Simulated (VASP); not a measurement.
# CdI2 (P-3m1) in VASP: notebook

Runs on CdI2. Level: PBE. Tasks: relaxation of shape and atoms at fixed volume, relaxation of cell and atoms.

All numbers are computed with VASP 6.6.1; they aren't measurements. Logs are shortened: lines on timing, memory, paths and dates and some standing lists are left out, and cuts for length are marked.

**1. The cell of the first run**

It takes space group P-3m1 (No. 164, trigonal). The conventional cell has a = 4.301 Å, b = 4.301 Å, c = 7.763 Å, α = 90.00°, β = 90.00°, γ = 120.00°. Within 4.0 Å of Cd (site symmetry -3m) lie 6 I at 3.01 Å. I (site symmetry 3m) has 3 Cd at 3.01 Å within 4.0 Å.

**2. Relaxation of shape and atoms at fixed volume, PBE (41.45 Å³/atom)**

Contents of INCAR:

```
ALGO = Normal
EDIFF = 1E-7
EDIFFG = -0.01
ENCUT = 500
GGA = PE
GGA_COMPAT = F
IBRION = 2
ISIF = 4
ISMEAR = 0
LASPH = T
LCHARG = F
LREAL = F
LWAVE = F
NELM = 120
NELMIN = 4
NSW = 60
PREC = Accurate
SIGMA = 0.05
```

Contents of KPOINTS:

```
k-points
0
Gamma
  10 10 6
```

Contents of POSCAR:

```
CdI2
1.0
    4.3006524912      0.0000000000      0.0000000000
   -2.1503262456      3.7244743102      0.0000000000
    0.0000000000      0.0000000000      7.7626809530
Cd I
1 2
Direct
    0.0000000000      0.0000000000      0.0000000000
    0.3333333333      0.6666666667      0.2199462801
    0.6666666667      0.3333333333      0.7800537199
```

Potentials or basis: VASP PAW PBE potentials, release 64 (Cd, I).

Started as:

```console
cat potpaw_PBE.64/Cd/POTCAR potpaw_PBE.64/I/POTCAR > POTCAR
mpirun -np 1 vasp_std > vasp.out
```

OUTCAR:

```text
EDIFF = 1E-7
   EDIFFG = -0.01
   ENCUT = 500
   GGA = PE
   IBRION = 2
   ISIF = 4
   ISMEAR = 0
   LASPH = T
   LREAL = F
   NELM = 120
   NELMIN = 4
   NSW = 60
   PREC = Accurate

 ion  position               nearest neighbor table
   1  0.000  0.000  0.000-   2 3.01   3 3.01   2 3.01   3 3.01   3 3.01   2 3.01
   2  0.333  0.667  0.220-   1 3.01   1 3.01   1 3.01
   3  0.667  0.333  0.780-   1 3.01   1 3.01   1 3.01

  LATTYP: Found a hexagonal cell.
 ALAT       =     4.3006524912
 C/A-ratio  =     1.8050007456

  Lattice vectors:

 A1 = (   4.3006524912,   0.0000000000,   0.0000000000)
 A2 = (  -2.1503262456,   3.7244743102,   0.0000000000)
 A3 = (   0.0000000000,   0.0000000000,   7.7626809530)

Analysis of symmetry for initial positions (statically):
=====================================================================
 Subroutine PRICEL returns:
 Original cell was already a primitive cell.

 Routine SETGRP: Setting up the symmetry group for a
 hexagonal supercell.

 Subroutine GETGRP returns: Found 12 space group operations
 (whereof 12 operations were pure point group operations)
 out of a pool of 24 trial point group operations.

The static configuration has the point symmetry D_3d.

Analysis of symmetry for dynamics (positions and initial velocities):
=====================================================================
 Subroutine PRICEL returns:
 Original cell was already a primitive cell.

 Routine SETGRP: Setting up the symmetry group for a
 hexagonal supercell.

 Subroutine GETGRP returns: Found 12 space group operations
 (whereof 12 operations were pure point group operations)
 out of a pool of 24 trial point group operations.

The dynamic configuration has the point symmetry D_3d.

 Subroutine INISYM returns: Found 12 space group operations
 (whereof 12 operations are pure point group operations),
 and found     1 'primitive' translations

----------------------------------------------------------------------------------------

                                     Primitive cell

  volume of cell :     124.3401

  direct lattice vectors                    reciprocal lattice vectors
     4.300652491  0.000000000  0.000000000     0.232522856  0.134247134  0.000000000
    -2.150326246  3.724474310  0.000000000     0.000000000  0.268494267  0.000000000
     0.000000000  0.000000000  7.762680953     0.000000000  0.000000000  0.128821474

  length of vectors
     4.300652491  4.300652491  7.762680953     0.268494267  0.268494267  0.128821474

  position of ions in fractional coordinates (direct lattice)
     0.000000000  0.000000000  0.000000000
     0.333333333  0.666666667  0.219946280
     0.666666667  0.333333333  0.780053720

  ion indices of the primitive-cell ions
   primitive index   ion index
                 1           1
                 2           2
                 3           3

----------------------------------------------------------------------------------------

 KPOINTS: k-points

Automatic generation of k-mesh.
 Grid dimensions read from file:
 generate k-points for:   10   10    6

 Generating k-lattice:

  Cartesian coordinates                     Fractional coordinates (reciprocal lattice)
     0.023252286  0.013424713  0.000000000     0.100000000  0.000000000  0.000000000
     0.000000000  0.026849427  0.000000000     0.000000000  0.100000000  0.000000000
     0.000000000  0.000000000  0.021470246     0.000000000  0.000000000  0.166666667

  Length of vectors
     0.026849427  0.026849427  0.021470246

  Shift w.r.t. Gamma in fractional coordinates (k-lattice)
     0.000000000  0.000000000  0.000000000

 Subroutine IBZKPT returns following result:
 ===========================================

 Found     72 irreducible k-points:

 Following reciprocal coordinates:
            Coordinates               Weight
  0.000000  0.000000  0.000000      1.000000
  0.100000 -0.000000  0.000000      6.000000
  0.200000 -0.000000  0.000000      6.000000
  0.300000 -0.000000  0.000000      6.000000
  0.400000  0.000000  0.000000      6.000000
  0.500000  0.000000  0.000000      3.000000
[... 16 lines left out ...]
  0.000000  0.400000  0.166667      6.000000
  0.500000  0.000000  0.166667      6.000000
 [... further k-points ...]
   k-points           NKPTS =     72   k-points in BZ     NKDIM =     72   number of bands    NBANDS=     17
   number of dos      NEDOS =    301   number of ions     NIONS =      3
   total plane-waves  NPLWV =  61440
   dimension x,y,z NGX =    32 NGY =   32 NGZ =   60
   dimension x,y,z NGXF=    64 NGYF=   64 NGZF=  120
   ions per type =               1   2
   NGX,Y,Z   is equivalent  to a cutoff of  12.37, 12.37, 12.85 a.u.
   NGXF,Y,Z  is equivalent  to a cutoff of  24.74, 24.74, 25.70 a.u.
 SYSTEM =  unknown system
   PREC   = accura    normal or accurate (medium, high low for compatibility)
   ISTART =      0    job   : 0-new  1-cont  2-samecut
   ICHARG =      2    charge: 1-file 2-atom 10-const
   ISPIN  =      1    spin polarized calculation?
   LNONCOLLINEAR =      F non collinear calculations
   LSORBIT =      F    spin-orbit coupling
   LASPH  =      T    aspherical Exc in radial PAW
   ENCUT  =  500.0 eV  36.75 Ry    6.06 a.u.   7.84  7.84 14.15*2*pi/ulx,y,z
   NELM   =    120;   NELMIN=  4; NELMDL= -5     # of ELM steps
   EDIFF  = 0.1E-06   stopping-criterion for ELM
   LREAL  =      F    real-space projection
   EDIFFG = -.1E-01   stopping-criterion for IOM
   NSW    =     60    number of steps for IOM
   IBRION =      2    ionic relax: 0-MD 1-quasi-New 2-CG
   NFREE  =      1    steps in history (QN), initial steepest desc. (CG)
   ISIF   =      4    stress and relaxation
   ISYM   =      2    0-nonsym 1-usesym 2-fastsym
   POTIM  = 0.5000    time-step for ionic-motion
   TEBEG  =    0.0;   TEEND  =   0.0 temperature during run
   PSTRESS=    0.0 pullay stress
   NELECT =      26.0000    total number of electrons
   NUPDOWN=      -1.0000    fix difference up-down
   EMIN   =  10.00;   EMAX   =-10.00  energy-range for DOS
   EFERMI =   0.00;   METHOD = LEGACY
   ISMEAR =     0;   SIGMA  =   0.05  broadening in eV -4-tet -1-fermi 0-gaus
   EFERMI_NEDOS =   21; number of points for ismear=-14 and -15
   IALGO  =     38    algorithm
   IMIX   =      4    mixing-type and parameters
     AMIX     =   0.40;   BMIX     =  1.00
     AMIX_MAG =   1.60;   BMIX_MAG =  1.00
  volume/ion in A,a.u.               =      41.45       279.70
  Fermi-wavevector in a.u.,A,eV,Ry     =   0.971693  1.836233 12.846439  0.944187
  Thomas-Fermi vector in A             =   2.101931
   LORBIT       =      0    0 simple, 1 ext, 2 COOP (PROOUT), +10 PAW based schemes
   GGA     = PE    functional components
   LHFCALC =     F    Hartree Fock is set to
   AEXX    =    0.0000 exact exchange contribution
   IVDW    =     0    specifies the selected vdW correction
   LEPSILON=     F    determine dielectric tensor
   LRPA    =     F    only Hartree local field effects (RPA)
 conjugate gradient relaxation of ions
 non-spin polarized calculation
 Gauss-broadening in eV      SIGMA  =   0.05
  energy-cutoff  :      500.00
  volume of cell :      124.34
 maximum number of plane-waves:      3190
   NGX = 15   NGY = 15   NGZ = 29

--------------------------------------- Ionic step        1  -------------------------------------------

 number of electron      26.0000001 magnetization

 Free energy of the ion-electron system (eV)
  ---------------------------------------------------
  ext. energy  EPLUGINS =         0.00000000
  ---------------------------------------------------
  free energy    TOTEN  =        -5.54434846 eV

  energy without entropy =       -5.54434846  energy(sigma->0) =       -5.54434846

------------------------ aborting loop because EDIFF is reached ----------------------------------------

  FORCE on cell =-STRESS in cart. coord.  units (eV):
  Direction    XX          YY          ZZ          XY          YZ          ZX
  --------------------------------------------------------------------------------------
  -------------------------------------------------------------------------------------
  Total        0.5092352      0.5092352      0.4496033      0.0000000     -0.0000000     -0.0000000
  in kB        6.5617239      6.5617239      5.7933397      0.0000000     -0.0000000     -0.0000000
  external PRESSURE =       6.3055958 kB  Pullay stress =       0.0000000 kB

 VOLUME and BASIS-vectors are now :
 -----------------------------------------------------------------------------
  energy-cutoff  :      500.00
  volume of cell :      124.34
      direct lattice vectors                 reciprocal lattice vectors
     4.300652491  0.000000000  0.000000000     0.232522856  0.134247134  0.000000000
    -2.150326246  3.724474310  0.000000000     0.000000000  0.268494267  0.000000000
     0.000000000  0.000000000  7.762680953     0.000000000  0.000000000  0.128821474
[... 149 lines left out ...]
 POSITION                                       TOTAL-FORCE (eV/Angst)
 -----------------------------------------------------------------------------------
     -0.00000     -0.00000      7.70303         0.000000     -0.000000      0.000000
     -0.00000      2.49258      1.72858         0.000000      0.000000     -0.004589
      2.15864      1.24629      5.97445        -0.000000     -0.000000      0.004589
 -----------------------------------------------------------------------------------
    total drift:                               -0.000000      0.000000     -0.000000

  FREE ENERGIE OF THE ION-ELECTRON SYSTEM (eV)
  ---------------------------------------------------
  free  energy   TOTEN  =        -5.5492609731 eV

  energy  without entropy=       -5.5492609731  energy(sigma->0) =       -5.54926097

--------------------------------------- Ionic step        6  -------------------------------------------

 number of electron      26.0000003 magnetization

 Free energy of the ion-electron system (eV)
  ---------------------------------------------------
  ext. energy  EPLUGINS =         0.00000000
  ---------------------------------------------------
  free energy    TOTEN  =        -5.54965377 eV

  energy without entropy =       -5.54965377  energy(sigma->0) =       -5.54965377

 E-fermi :   0.9877     XC(G=0):  -7.7961

 val. band max:        0.7331019060   @ k =   0.1000  -0.0000   0.1667
 cond. band min:       3.1409204830   @ k =   0.5000   0.0000   0.5000
 fundamental gap:      2.4078185769
 Fermi energy:         0.9877362357

 k-point     1 :       0.0000    0.0000    0.0000
  band No.  band energies     occupation
      1     -11.0294      2.00000
      2     -10.5229      2.00000
      3      -6.7092      2.00000
      4      -6.7092      2.00000
      5      -6.5989      2.00000
      6      -6.5363      2.00000
[... 9 lines left out ...]
     16       7.0101      0.00000
     17       7.0101      0.00000
[... 441 lines left out ...]
 k-point    24 :       0.5000    0.0000    0.1667
  band No.  band energies     occupation
      1     -10.5028      2.00000
      2     -10.4729      2.00000
      3      -6.6760      2.00000
      4      -6.6118      2.00000
      5      -6.5219      2.00000
      6      -6.4840      2.00000
[... 9 lines left out ...]
     16       7.0988      0.00000
     17       7.5110      0.00000

 [... further k-points ...]

------------------------ aborting loop because EDIFF is reached ----------------------------------------

  FORCE on cell =-STRESS in cart. coord.  units (eV):
  Direction    XX          YY          ZZ          XY          YZ          ZX
  --------------------------------------------------------------------------------------
  -------------------------------------------------------------------------------------
  Total        0.0404989      0.0404989      0.0429280     -0.0000000     -0.0000000      0.0000000
  in kB        0.5218466      0.5218466      0.5531466     -0.0000000     -0.0000000      0.0000000
  external PRESSURE =       0.5322800 kB  Pullay stress =       0.0000000 kB

 VOLUME and BASIS-vectors are now :
 -----------------------------------------------------------------------------
  energy-cutoff  :      500.00
  volume of cell :      124.34
      direct lattice vectors                 reciprocal lattice vectors
     4.331662965  0.000000000 -0.000000000     0.230858220  0.133286055  0.000000000
    -2.165831483  3.751330169  0.000000000     0.000000000  0.266572110  0.000000000
    -0.000000000 -0.000000000  7.651932382     0.000000000  0.000000000  0.130685943

 POSITION                                       TOTAL-FORCE (eV/Angst)
 -----------------------------------------------------------------------------------
      4.33166      0.00000     -0.00000        -0.000000     -0.000000      0.000000
     -0.00000      2.50089      1.72059        -0.000000     -0.000000      0.002502
      2.16583      1.25044      5.93134         0.000000      0.000000     -0.002502
 -----------------------------------------------------------------------------------
    total drift:                                0.000000     -0.000000     -0.000000

  FREE ENERGIE OF THE ION-ELECTRON SYSTEM (eV)
  ---------------------------------------------------
  free  energy   TOTEN  =        -5.5496537707 eV

  energy  without entropy=       -5.5496537707  energy(sigma->0) =       -5.54965377

 reached required accuracy - stopping structural energy minimisation
```

Wall time 9.2 min (1 thread of Oxide Virtual Turin-like, shared host); peak memory 0.31 GiB.

What came out:

* Free energy: -5.5497 eV
* Energy gained by relaxing: 1.8 meV/atom
* Ionic steps: 6
* Pressure after relaxing: 0.1 GPa
* Band gap on the k mesh: 2.41 eV (least direct gap 2.51 eV)

Forces in eV/Å, atoms in the order of the input:
```
Cd   0.000  0.000  0.000
I    0.000  0.000  0.003
I    0.000  0.000 -0.003
```

The path:
| step | energy change (eV) | largest force (eV/Å) | pressure (GPa) | volume (Å³) |
| --- | --- | --- | --- | --- |
| 1 | 0.0000 | 0.1296 | 0.63 | 124.34 |
| 2 | -0.0015 | 0.1018 | 0.54 | 124.34 |
| 3 | -0.0040 | 0.0206 | 0.26 | 124.34 |
| 4 | -0.0042 | 0.0100 | 0.16 | 124.34 |
| 5 | -0.0049 | 0.0046 | 0.12 | 124.34 |
| 6 | -0.0053 | 0.0025 | 0.05 | 124.34 |

Final structure:
```yaml
crystal:
  lattice:
    - [4.33166, 0.00000, 0.00000]
    - [-2.16583, 3.75133, 0.00000]
    - [0.00000, 0.00000, 7.65193]
  atoms:
    - { symbol: Cd, position: [0.00000, 0.00000, 0.00000] }
    - { symbol: I, position: [0.33333, 0.66667, 0.22486] }
    - { symbol: I, position: [0.66667, 0.33333, 0.77514] }
```

Levels at points of the mesh, in eV from the valence-band top:
| k point | band 10 | band 11 | band 12 | band 13 | band 14 | band 15 | band 16 | band 17 |
| --- | --- | --- | --- | --- | --- | --- | --- | --- |
| (0.00, 0.00, 0.00) | -0.26 | -0.26 | -0.05 | -0.05 | 2.46 | 4.53 | 6.28 | 6.28 |
| (0.50, 0.00, 0.00) | -1.50 | -1.28 | -0.43 | -0.15 | 2.54 | 5.09 | 6.29 | 6.75 |
| (0.00, 0.00, 0.50) | -0.29 | -0.29 | -0.02 | -0.02 | 3.14 | 4.50 | 6.21 | 6.21 |
| (0.50, 0.00, 0.50) | -1.22 | -1.21 | -0.39 | -0.23 | 2.41 | 5.12 | 6.04 | 6.55 |

Caveat: spin-orbit coupling is left out, which moves the levels of the heavy elements; this functional lacks dispersion, which binds layers or chains, so the pressure and a relaxed spacing across them are unreliable. A k mesh can miss the band edges.

[end of part 1 of 2]
